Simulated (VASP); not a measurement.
# KCl (Fm-3m) in VASP: elastic constants with PBE

Aim: the elastic constants of KCl with PBE.

Program: VASP 6.6.1. These are calculated values, not measurements. Logs are shortened: lines on timing, memory, paths and dates and some standing lists are left out, and cuts for length are marked.

**1. The cell of the first run**

The structure is cubic, space group Fm-3m (No. 225). The conventional cell has a = 6.378 Å, b = 6.378 Å, c = 6.378 Å, α = 90.00°, β = 90.00°, γ = 90.00°. Within 4.2 Å of K (site symmetry m-3m) lie 6 Cl at 3.19 Å. Cl (site symmetry m-3m) has 6 K at 3.19 Å within 4.2 Å.

**2. Elastic constants, PBE**

Contents of INCAR:

```
ALGO     = Normal         # electronic algorithm
EDIFF    = 1E-8           # SCF threshold, eV
ENCUT    = 500            # plane-wave cutoff, eV
GGA      = PE             # functional
GGA_COMPAT= False        
IBRION   = 6              # ionic algorithm
ISIF     = 3              # what is computed and relaxed
ISMEAR   = -1             # smearing method
LASPH    = True           # aspherical terms in the spheres
LCHARG   = False          # write CHGCAR
LREAL    = False          # projectors in reciprocal space
LWAVE    = False          # write WAVECAR
NELM     = 120            # most SCF steps
NFREE    = 2            
NSW      = 1              # ionic steps
POTIM    = 0.015          # step
PREC     = Accurate       # precision mode
SIGMA    = 0.1            # smearing width, eV
```

Contents of KPOINTS:

```
k-points
0
Gamma
  6 6 6
```

Contents of POSCAR:

```
KCl
1.0
    0.0000000000      3.1891785898      3.1891785898
    3.1891785898      0.0000000000      3.1891785898
    3.1891785898      3.1891785898      0.0000000000
K Cl
1 1
Direct
    0.0000000000      0.0000000000      0.0000000000
    0.5000000000      0.5000000000      0.5000000000
```

Potentials or basis: VASP PAW PBE potentials, release 64 (K_sv, Cl).

The run is started by

```bash
$ cat potpaw_PBE.64/K_sv/POTCAR potpaw_PBE.64/Cl/POTCAR > POTCAR
$ mpirun -np 1 vasp_std > vasp.out
```

OUTCAR:

```text
EDIFF = 1E-8
   ENCUT = 500
   GGA = PE
   IBRION = 6
   ISIF = 3
   ISMEAR = -1
   LASPH = True
   LREAL = False
   NELM = 120
   NFREE = 2
   NSW = 1
   POTIM = 0.015
   PREC = Accurate

 ion  position               nearest neighbor table
   1  0.000  0.000  0.000-   2 3.19   2 3.19   2 3.19   2 3.19   2 3.19   2 3.19
   2  0.500  0.500  0.500-   1 3.19   1 3.19   1 3.19   1 3.19   1 3.19   1 3.19

  LATTYP: Found a face centered cubic cell.
 ALAT       =     6.3783571796

  Lattice vectors:

 A1 = (   0.0000000000,   3.1891785898,   3.1891785898)
 A2 = (   3.1891785898,   0.0000000000,   3.1891785898)
 A3 = (   3.1891785898,   3.1891785898,   0.0000000000)

Analysis of symmetry for initial positions (statically):
=====================================================================
 Subroutine PRICEL returns:
 Original cell was already a primitive cell.

 Routine SETGRP: Setting up the symmetry group for a
 face centered cubic supercell.

 Subroutine GETGRP returns: Found 48 space group operations
 (whereof 48 operations were pure point group operations)
 out of a pool of 48 trial point group operations.

The static configuration has the point symmetry O_h .

Analysis of symmetry for dynamics (positions and initial velocities):
=====================================================================
 Subroutine PRICEL returns:
 Original cell was already a primitive cell.

 Routine SETGRP: Setting up the symmetry group for a
 face centered cubic supercell.

 Subroutine GETGRP returns: Found 48 space group operations
 (whereof 48 operations were pure point group operations)
 out of a pool of 48 trial point group operations.

The dynamic configuration has the point symmetry O_h .

 Subroutine INISYM returns: Found 48 space group operations
 (whereof 48 operations are pure point group operations),
 and found     1 'primitive' translations

----------------------------------------------------------------------------------------

                                     Primitive cell

  volume of cell :      64.8734

  direct lattice vectors                    reciprocal lattice vectors
     0.000000000  3.189178590  3.189178590    -0.156780182  0.156780182  0.156780182
     3.189178590  0.000000000  3.189178590     0.156780182 -0.156780182  0.156780182
     3.189178590  3.189178590  0.000000000     0.156780182  0.156780182 -0.156780182

  length of vectors
     4.510179615  4.510179615  4.510179615     0.271551241  0.271551241  0.271551241

  position of ions in fractional coordinates (direct lattice)
     0.000000000  0.000000000  0.000000000
     0.500000000  0.500000000  0.500000000

  ion indices of the primitive-cell ions
   primitive index   ion index
                 1           1
                 2           2

----------------------------------------------------------------------------------------

 KPOINTS: k-points

Automatic generation of k-mesh.
 Grid dimensions read from file:
 generate k-points for:    6    6    6

 Generating k-lattice:

  Cartesian coordinates                     Fractional coordinates (reciprocal lattice)
    -0.026130030  0.026130030  0.026130030     0.166666667  0.000000000  0.000000000
     0.026130030 -0.026130030  0.026130030     0.000000000  0.166666667  0.000000000
     0.026130030  0.026130030 -0.026130030     0.000000000  0.000000000  0.166666667

  Length of vectors
[... 102 lines left out ...]
  -------------------------------------------------------------------------------------
  Total        0.0121502      0.0121502      0.0121502      0.0000000     -0.0000000      0.0000000
  in kB        0.3000729      0.3000729      0.3000729      0.0000000     -0.0000000      0.0000000
  external PRESSURE =       0.3000729 kB  Pullay stress =       0.0000000 kB
[... 89 lines left out ...]
  FREE ENERGIE OF THE ION-ELECTRON SYSTEM (eV)
  ---------------------------------------------------
  free  energy   TOTEN  =        -6.8087531377 eV

  energy  without entropy=       -6.8087531374  energy(sigma->0) =       -6.80875314

[... ionic steps 4 to 14 ...]

--------------------------------------- Ionic step       15  -------------------------------------------

 number of electron      15.9999998 magnetization

------------------------ aborting loop because EDIFF is reached ----------------------------------------
[... 67 lines left out ...]
--------------------------------------- Ionic step       17  -------------------------------------------

 number of electron      15.9999999 magnetization

 Free energy of the ion-electron system (eV)
  ---------------------------------------------------
  ext. energy  EPLUGINS =         0.00000000
  ---------------------------------------------------
  free energy    TOTEN  =        -6.81063679 eV

  energy without entropy =       -6.81063679  energy(sigma->0) =       -6.81063679

 E-fermi :   0.2284     XC(G=0):  -7.3753

 val. band max:       -1.9978925205   @ k =   0.0000   0.0000   0.0000
 cond. band min:       3.0521856422   @ k =   0.0000   0.0000   0.0000
 fundamental gap:      5.0500781627
 Fermi energy:         0.2284303657

 k-point     1 :       0.0000    0.0000    0.0000
  band No.  band energies     occupation
      1     -29.2966      2.00000
      2     -14.0720      2.00000
      3     -12.7563      2.00000
      4     -12.7563      2.00000
      5     -12.7563      2.00000
      6      -1.9979      2.00000
      7      -1.9979      2.00000
      8      -1.9979      2.00000
      9       3.0522      0.00000
     10       6.3570      0.00000
     11       6.3570      0.00000
     12       6.3570      0.00000
[... 331 lines left out ...]
 k-point    24 :       0.0000   -0.3333    0.3333
  band No.  band energies     occupation
      1     -29.2861      2.00000
      2     -14.1183      2.00000
      3     -12.8417      2.00000
      4     -12.7807      2.00000
      5     -12.6555      2.00000
      6      -2.6478      2.00000
      7      -2.4688      2.00000
      8      -2.2882      2.00000
      9       5.6104      0.00000
     10       6.5751      0.00000
     11       7.5345      0.00000
     12       7.8124      0.00000

 [... further k-points ...]

------------------------ aborting loop because EDIFF is reached ----------------------------------------

  FORCE on cell =-STRESS in cart. coord.  units (eV):
  Direction    XX          YY          ZZ          XY          YZ          ZX
  --------------------------------------------------------------------------------------
  -------------------------------------------------------------------------------------
  Total        0.0141115      0.0121295      0.0121295     -0.0000000      0.0000000      0.0000000
  in kB        0.3485125      0.2995614      0.2995614     -0.0000000      0.0000000      0.0000000
  external PRESSURE =       0.3158785 kB  Pullay stress =       0.0000000 kB
[... 17 lines left out ...]
  FREE ENERGIE OF THE ION-ELECTRON SYSTEM (eV)
  ---------------------------------------------------
  free  energy   TOTEN  =        -6.8106367945 eV

  energy  without entropy=       -6.8106367943  energy(sigma->0) =       -6.81063679

 INTERNAL STRAIN TENSORS FROM STRAINED CELLS
 ============================================

 INTERNAL STRAIN TENSOR FOR ION    1 for displacements in x,y,z  (eV/Angst):
          X           Y           Z          XY          YZ          ZX
  --------------------------------------------------------------------------------
  x     0.00000     0.00000    -0.00000    -0.00000     0.00000     0.00000
  y     0.00000     0.00000     0.00000     0.00000     0.00000     0.00000
  z    -0.00000     0.00000     0.00000     0.00000     0.00000    -0.00000

 INTERNAL STRAIN TENSORS FROM DISPLACED ATOMS
 ============================================

 INTERNAL STRAIN TENSOR FOR ION    1 for displacements in x,y,z  (eV/Angst):
          X           Y           Z          XY          YZ          ZX
  --------------------------------------------------------------------------------
  x     0.00000     0.00000     0.00000     0.00000     0.00000     0.00000
  y     0.00000     0.00000     0.00000     0.00000     0.00000     0.00000
  z     0.00000     0.00000     0.00000     0.00000     0.00000     0.00000

 INTERNAL STRAIN TENSOR FOR ION    2 for displacements in x,y,z  (eV/Angst):
          X           Y           Z          XY          YZ          ZX
  --------------------------------------------------------------------------------
  x     0.00000     0.00000     0.00000     0.00000     0.00000     0.00000
  y     0.00000     0.00000     0.00000     0.00000     0.00000     0.00000
  z     0.00000     0.00000     0.00000     0.00000     0.00000     0.00000

 Eigenvectors and eigenvalues of the dynamical matrix
 ----------------------------------------------------

   1 f  =    3.802727 THz    23.893240 2PiTHz  126.845325 cm-1    15.726809 meV
             X         Y         Z           dx          dy          dz
      0.000000  0.000000  0.000000     0.000000    0.690713    0.000000
      3.189179  3.189179  3.189179     0.000000   -0.723129    0.000000
[... 21 lines left out ...]
   6 f/i=    0.005830 THz     0.036632 2PiTHz    0.194475 cm-1     0.024112 meV
             X         Y         Z           dx          dy          dz
      0.000000  0.000000  0.000000     0.000000    0.000000    0.723129
      3.189179  3.189179  3.189179     0.000000    0.000000    0.690713

--------------------------------------------------------------------------------------------------------

 ELASTIC MODULI CONTR FROM IONIC RELAXATION (kBar)
 Direction    XX          YY          ZZ          XY          YZ          ZX
 --------------------------------------------------------------------------------
 XX           0.0000      0.0000      0.0000      0.0000      0.0000      0.0000
 YY           0.0000      0.0000      0.0000      0.0000      0.0000      0.0000
 ZZ           0.0000      0.0000      0.0000      0.0000      0.0000      0.0000
 XY           0.0000      0.0000      0.0000      0.0000      0.0000      0.0000
 YZ           0.0000      0.0000      0.0000      0.0000      0.0000      0.0000
 ZX           0.0000      0.0000      0.0000      0.0000      0.0000      0.0000
 --------------------------------------------------------------------------------

 TOTAL ELASTIC MODULI (kBar)
 Direction    XX          YY          ZZ          XY          YZ          ZX
 --------------------------------------------------------------------------------
 XX         374.1437     64.0275     64.0275      0.0000     -0.0000      0.0000
 YY          64.0275    374.1437     64.0275      0.0000     -0.0000      0.0000
 ZZ          64.0275     64.0275    374.1437     -0.0000     -0.0000     -0.0000
 XY           0.0000      0.0000     -0.0000     66.5840      0.0000     -0.0000
 YZ          -0.0000     -0.0000     -0.0000      0.0000     66.5840      0.0000
 ZX           0.0000      0.0000     -0.0000     -0.0000      0.0000     66.5840
 --------------------------------------------------------------------------------
```

It took 4.6 min on 1 thread of Intel Xeon 8481C, shared host; peak memory 0.29 GiB.

Results:

```yaml
Elastic_constants_C11_C12_C44: 37, 6, 7 GPa
Voigt_bulk_modulus: 17 GPa
Highest_phonon_frequency_at_Γ_LO-TO_splitting_left_out: 127 cm⁻¹
```

Phonon frequencies in cm⁻¹ (negative: imaginary):
```
              q point        frequencies
(0.000, 0.000, 0.000)  0 0 0 127 127 127
```

Elastic tensor in Voigt notation (GPa, in the Cartesian axes of the cell as first typed):
```
37  6  6  0  0  0
 6 37  6  0  0  0
 6  6 37  0  0  0
 0  0  0  7  0  0
 0  0  0  0  7  0
 0  0  0  0  0  7
```

Clamped-ion elastic tensor (GPa):
```
37  6  6  0  0  0
 6 37  6  0  0  0
 6  6 37  0  0  0
 0  0  0  7  0  0
 0  0  0  0  7  0
 0  0  0  0  0  7
```
